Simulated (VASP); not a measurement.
# SiO2 (P1) in VASP: a series of runs

Runs on SiO2. Level: PBE. Tasks: single point.

Program: VASP 6.6.1. These are calculated values, not measurements. Logs are shortened: lines on timing, memory, paths and dates and some standing lists are left out, and cuts for length are marked.

**1. The cell of the first run**

The typed cell holds 9 atoms: a = 4.941 Å, b = 5.043 Å, c = 5.623 Å, α = 90.97°, β = 89.50°, γ = 119.30°.

**2. Single point, PBE**

INCAR reads:

```
SYSTEM = SiO2
PREC     = Accurate       ! precision mode
ENCUT    = 520            ! plane-wave cutoff, eV
EDIFF    = 1E-6           ! SCF threshold, eV
ISMEAR   = 0              ! smearing method
SIGMA    = 0.02           ! smearing width, eV
LREAL    = .FALSE.        ! projectors in reciprocal space
LASPH    = .TRUE.         ! aspherical terms in the spheres
NELM     = 100            ! most SCF steps
ALGO     = Normal         ! electronic algorithm
ISIF     = 2              ! what is computed and relaxed
LWAVE    = .FALSE.        ! write WAVECAR
LCHARG   = .FALSE.        ! write CHGCAR
GGA      = PE             ! functional
NBANDS   = 34             ! bands
```

KPOINTS reads:

```
regular mesh
0
G
  4 4 4
  0 0 0
```

POSCAR reads:

```
SiO2
1.0
    4.9414362900      0.0017556296      0.0217624014
   -2.4691977252      4.3969673079     -0.0430083332
    0.0238301798     -0.0406220501      5.6226545931
Si O
3 6
Direct
    0.0157190752      0.4910415530      0.3370872053
    0.5306081036      0.5017423402      0.6810252178
    0.5109991829     -0.0141368192     -0.0003955015
    0.6035022957      0.7895071525      0.8279628815
    0.8008572412      0.5668759062      0.5059419357
    0.7834335528      0.2076855126      0.1690302533
    0.3938299317      0.1880652067      0.8367418213
    0.2088984672      0.4324096912      0.4846871167
    0.2211813280      0.8080763914      0.1666308723
```

Potentials or basis: VASP PAW PBE potentials, release 64 (Si, O).

The run is started by

```sh
> cat potpaw_PBE.64/Si/POTCAR potpaw_PBE.64/O/POTCAR > POTCAR
> mpirun -np 1 vasp_std > vasp.out
```

OUTCAR:

```text
SYSTEM = SiO2
   PREC = Accurate
   ENCUT = 520
   EDIFF = 1E-6
   ISMEAR = 0
   LREAL = .FALSE.
   LASPH = .TRUE.
   NELM = 100
   ISIF = 2
   GGA = PE

 ion  position               nearest neighbor table
   1  0.016  0.491  0.337-   8 1.41   5 1.59   6 1.62   9 1.72   2 3.09
   2  0.531  0.502  0.681-   4 1.54   5 1.56   7 1.65   8 1.83   3 3.04   1 3.09   3 3.15
   3  0.511  0.986  1.000-   6 1.58   9 1.58   4 1.59   7 1.68   2 3.04   2 3.15
   4  0.604  0.790  0.828-   2 1.54   3 1.59
   5  0.801  0.567  0.506-   2 1.56   1 1.59
   6  0.783  0.208  0.169-   3 1.58   1 1.62
   7  0.394  0.188  0.837-   2 1.65   3 1.68
   8  0.209  0.432  0.485-   1 1.41   2 1.83
   9  0.221  0.808  0.167-   3 1.58   1 1.72

  LATTYP: Found a triclinic cell.
 ALAT       =     4.9414845231
 B/A-ratio  =     1.7446778183
 C/A-ratio  =     1.1378871680
 COS(alpha) =     0.0000168469
 COS(beta)  =     0.0086393533
 COS(gamma) =     0.8600987703

  Lattice vectors:

 A1 = (   4.9414362900,   0.0017556296,   0.0217624014)
 A2 = (   7.4136748548,   4.4004785671,   0.0005164696)
 A3 = (   0.0238301798,  -0.0406220501,   5.6226545931)

Analysis of symmetry for initial positions (statically):
=====================================================================
 Subroutine PRICEL returns:
 Original cell was already a primitive cell.

 Routine SETGRP: Setting up the symmetry group for a
 triclinic supercell.

 Subroutine GETGRP returns: Found  1 space group operations
 (whereof  1 operations were pure point group operations)
 out of a pool of  2 trial point group operations.

The static configuration has the point symmetry C_1 .

Analysis of symmetry for dynamics (positions and initial velocities):
=====================================================================
 Subroutine PRICEL returns:
 Original cell was already a primitive cell.

 Routine SETGRP: Setting up the symmetry group for a
 triclinic supercell.

 Subroutine GETGRP returns: Found  1 space group operations
 (whereof  1 operations were pure point group operations)
 out of a pool of  2 trial point group operations.

The dynamic configuration has the point symmetry C_1 .

 Subroutine INISYM returns: Found  1 space group operations
 (whereof  1 operations are pure point group operations),
 and found     1 'primitive' translations

----------------------------------------------------------------------------------------

                                     Primitive cell

  volume of cell :     122.1809

  direct lattice vectors                    reciprocal lattice vectors
     4.941436290  0.001755630  0.021762401     0.202330104  0.113621827 -0.000036639
    -2.469197725  4.396967308 -0.043008333    -0.000088028  0.227396122  0.001643244
     0.023830180 -0.040622050  5.622654593    -0.000783789  0.001299608  0.177864646

  length of vectors
     4.941484523  5.043025742  5.622851830     0.232050408  0.227402076  0.177871121

  position of ions in fractional coordinates (direct lattice)
     0.015719075  0.491041553  0.337087205
     0.530608104  0.501742340  0.681025218
     0.510999183  0.985863181  0.999604498
     0.603502296  0.789507153  0.827962881
     0.800857241  0.566875906  0.505941936
     0.783433553  0.207685513  0.169030253
     0.393829932  0.188065207  0.836741821
     0.208898467  0.432409691  0.484687117
     0.221181328  0.808076391  0.166630872

  ion indices of the primitive-cell ions
   primitive index   ion index
                 1           1
                 2           2
                 3           3
                 4           4
                 5           5
                 6           6
                 7           7
                 8           8
                 9           9

----------------------------------------------------------------------------------------

 KPOINTS: regular mesh

Automatic generation of k-mesh.
 Grid dimensions read from file:
 generate k-points for:    4    4    4

 Generating k-lattice:

  Cartesian coordinates                     Fractional coordinates (reciprocal lattice)
     0.050582526  0.028405457 -0.000009160     0.250000000 -0.000000000  0.000000000
    -0.000022007  0.056849031  0.000410811    -0.000000000  0.250000000 -0.000000000
    -0.000195947  0.000324902  0.044466162    -0.000000000  0.000000000  0.250000000

  Length of vectors
     0.058012602  0.056850519  0.044467780

  Shift w.r.t. Gamma in fractional coordinates (k-lattice)
     0.000000000  0.000000000  0.000000000

 Subroutine IBZKPT returns following result:
 ===========================================

 Found     36 irreducible k-points:

 Following reciprocal coordinates:
            Coordinates               Weight
  0.000000  0.000000  0.000000      1.000000
  0.250000  0.000000  0.000000      2.000000
  0.500000  0.000000  0.000000      1.000000
  0.000000  0.250000  0.000000      2.000000
  0.250000  0.250000  0.000000      2.000000
  0.500000  0.250000  0.000000      2.000000
[... 16 lines left out ...]
 -0.000000 -0.250000  0.250000      2.000000
  0.250000 -0.250000  0.250000      2.000000
 [... further k-points ...]
   k-points           NKPTS =     36   k-points in BZ     NKDIM =     36   number of bands    NBANDS=     34
   number of dos      NEDOS =    301   number of ions     NIONS =      9
   total plane-waves  NPLWV =  67200
   dimension x,y,z NGX =    40 NGY =   40 NGZ =   42
   dimension x,y,z NGXF=    80 NGYF=   80 NGZF=   84
   ions per type =               3   6
   NGX,Y,Z   is equivalent  to a cutoff of  13.46, 13.19, 12.42 a.u.
   NGXF,Y,Z  is equivalent  to a cutoff of  26.91, 26.37, 24.84 a.u.
 SYSTEM =  SiO2
   PREC   = accura    normal or accurate (medium, high low for compatibility)
   ISTART =      0    job   : 0-new  1-cont  2-samecut
   ICHARG =      2    charge: 1-file 2-atom 10-const
   ISPIN  =      1    spin polarized calculation?
   LNONCOLLINEAR =      F non collinear calculations
   LSORBIT =      F    spin-orbit coupling
   LASPH  =      T    aspherical Exc in radial PAW
   ENCUT  =  520.0 eV  38.22 Ry    6.18 a.u.   9.19  9.38 10.45*2*pi/ulx,y,z
   NELM   =    100;   NELMIN=  2; NELMDL= -5     # of ELM steps
   EDIFF  = 0.1E-05   stopping-criterion for ELM
   LREAL  =      F    real-space projection
   EDIFFG = 0.1E-04   stopping-criterion for IOM
   NSW    =      0    number of steps for IOM
   IBRION =     -1    ionic relax: 0-MD 1-quasi-New 2-CG
   NFREE  =      0    steps in history (QN), initial steepest desc. (CG)
   ISIF   =      2    stress and relaxation
   ISYM   =      2    0-nonsym 1-usesym 2-fastsym
   POTIM  = 0.5000    time-step for ionic-motion
   TEBEG  =    0.0;   TEEND  =   0.0 temperature during run
   PSTRESS=    0.0 pullay stress
   NELECT =      48.0000    total number of electrons
   NUPDOWN=      -1.0000    fix difference up-down
   EMIN   =  10.00;   EMAX   =-10.00  energy-range for DOS
   EFERMI =   0.00;   METHOD = LEGACY
   ISMEAR =     0;   SIGMA  =   0.02  broadening in eV -4-tet -1-fermi 0-gaus
   EFERMI_NEDOS =   21; number of points for ismear=-14 and -15
   IALGO  =     38    algorithm
   IMIX   =      4    mixing-type and parameters
     AMIX     =   0.40;   BMIX     =  1.00
     AMIX_MAG =   1.60;   BMIX_MAG =  1.00
  volume/ion in A,a.u.               =      13.58        91.61
  Fermi-wavevector in a.u.,A,eV,Ry     =   1.199004  2.265790 19.559891  1.437611
  Thomas-Fermi vector in A             =   2.334878
   LORBIT       =      0    0 simple, 1 ext, 2 COOP (PROOUT), +10 PAW based schemes
   GGA     = PE    functional components
   LHFCALC =     F    Hartree Fock is set to
   AEXX    =    0.0000 exact exchange contribution
   IVDW    =     0    specifies the selected vdW correction
   LEPSILON=     F    determine dielectric tensor
   LRPA    =     F    only Hartree local field effects (RPA)
 non-spin polarized calculation
 Gauss-broadening in eV      SIGMA  =   0.02
  energy-cutoff  :      520.00
  volume of cell :      122.18
 maximum number of plane-waves:      3306
 NGX is ok and might be reduce to    40
   NGX = 19   NGY = 19   NGZ = 21

 number of electron      48.0000004 magnetization

 Free energy of the ion-electron system (eV)
  ---------------------------------------------------
  ext. energy  EPLUGINS =         0.00000000
  ---------------------------------------------------
  free energy    TOTEN  =       -69.15683009 eV

  energy without entropy =      -69.15683009  energy(sigma->0) =      -69.15683009

 E-fermi :   0.8835     XC(G=0):  -8.7387

 val. band max:        0.7861629758   @ k =  -0.0000   0.0000   0.5000
 cond. band min:       6.1186480512   @ k =   0.0000   0.0000   0.0000
 fundamental gap:      5.3324850754
 Fermi energy:         0.8834688654

 k-point     1 :       0.0000    0.0000    0.0000
  band No.  band energies     occupation
      1     -19.0464      2.00000
      2     -17.9478      2.00000
      3     -17.3754      2.00000
      4     -16.8440      2.00000
      5     -16.6551      2.00000
      6     -16.3324      2.00000
[... 26 lines left out ...]
     33      12.9317      0.00000
     34      13.5765      0.00000

 k-point     2 :       0.2500    0.0000    0.0000
  band No.  band energies     occupation
      1     -18.9218      2.00000
      2     -17.9910      2.00000
      3     -17.3533      2.00000
      4     -17.0249      2.00000
      5     -16.6256      2.00000
      6     -16.3716      2.00000
[... 26 lines left out ...]
     33      13.1148      0.00000
     34      13.3799      0.00000

 k-point     3 :       0.5000    0.0000    0.0000
  band No.  band energies     occupation
      1     -18.7552      2.00000
      2     -18.0757      2.00000
      3     -17.3357      2.00000
      4     -17.1770      2.00000
      5     -16.6248      2.00000
      6     -16.4032      2.00000
[... 26 lines left out ...]
     33      12.4222      0.00000
     34      12.6632      0.00000
[... 704 lines left out ...]
 k-point    23 :      -0.0000   -0.2500    0.2500
  band No.  band energies     occupation
      1     -18.8881      2.00000
      2     -18.0491      2.00000
      3     -17.4894      2.00000
      4     -16.8517      2.00000
      5     -16.6545      2.00000
      6     -16.3314      2.00000
[... 26 lines left out ...]
     33      12.3202      0.00000
     34      12.8848      0.00000

 k-point    24 :       0.2500   -0.2500    0.2500
  band No.  band energies     occupation
      1     -18.8582      2.00000
      2     -18.0359      2.00000
      3     -17.5388      2.00000
      4     -16.9405      2.00000
      5     -16.5990      2.00000
      6     -16.3003      2.00000
[... 26 lines left out ...]
     33      12.3307      0.00000
     34      13.0366      0.00000

 [... further k-points ...]
[... 5 lines left out ...]
  --------------------------------------------------------------------------------------
  -------------------------------------------------------------------------------------
  Total       14.3349040      3.2573598      7.9233916     -2.8127194      3.0072047      0.9086641
  in kB      187.9757929     42.7142589    103.9006488    -36.8836205     39.4339362     11.9154522
  external PRESSURE =     111.5302335 kB  Pullay stress =       0.0000000 kB

 VOLUME and BASIS-vectors are now :
 -----------------------------------------------------------------------------
  energy-cutoff  :      520.00
  volume of cell :      122.18
      direct lattice vectors                 reciprocal lattice vectors
     4.941436290  0.001755630  0.021762401     0.202330104  0.113621827 -0.000036639
    -2.469197725  4.396967308 -0.043008333    -0.000088028  0.227396122  0.001643244
     0.023830180 -0.040622050  5.622654593    -0.000783789  0.001299608  0.177864646

 POSITION                                       TOTAL-FORCE (eV/Angst)
 -----------------------------------------------------------------------------------
     -1.12677      2.14543      1.87455        -7.191013      3.257583     -7.535637
      1.39929      2.17941      3.81914        -2.698260     -4.070028     -2.209278
      0.11460      4.29510      5.58915        -2.144317      1.684946     -0.431320
      1.05245      3.43886      4.63453        -0.040883      1.570891      1.082387
      2.56971      2.47339      2.83778        -0.316897      0.799455     -0.139994
      3.36250      0.90770      0.95852         1.336886      0.815332      0.072562
      1.50166      0.79362      4.70519         0.780211      0.795244     -0.551351
     -0.02390      1.88197      2.71118        11.427266     -1.882414      8.253429
     -0.89838      3.54670      0.90697        -1.152993     -2.971009      1.459203
 -----------------------------------------------------------------------------------
    total drift:                                0.000723      0.000262      0.000836

  FREE ENERGIE OF THE ION-ELECTRON SYSTEM (eV)
  ---------------------------------------------------
  free  energy   TOTEN  =       -69.1568300881 eV

  energy  without entropy=      -69.1568300881  energy(sigma->0) =      -69.15683009
```

Wall time 75 s (1 thread of Intel Xeon 6975P-C (Granite Rapids), shared host); peak memory 0.29 GiB.

What came out:

```yaml
Free_energy: -69.1568 eV
Pressure: 11.2 GPa
Largest_force: 14.221 eV/Å
Band_gap_on_the_k_mesh: 5.33 eV, indirect (least direct gap 5.49 eV)
```

Forces in eV/Å, atoms in the order of the input:
```
Si  -7.191  3.258 -7.536
Si  -2.698 -4.070 -2.209
Si  -2.144  1.685 -0.431
O   -0.041  1.571  1.082
O   -0.317  0.799 -0.140
O    1.337  0.815  0.073
O    0.780  0.795 -0.551
O   11.427 -1.882  8.253
O   -1.153 -2.971  1.459
```

Stress tensor (GPa, compression positive):
```
18.80 -3.69  1.19
-3.69  4.27  3.94
 1.19  3.94 10.39
```

Caveat: forces of over 1 eV/Å act on the atoms, so gaps and moduli don't describe the material at rest. A hybrid or GW would open this gap; PBE tends to underestimate it.

(Continued in part 2 of 2.)
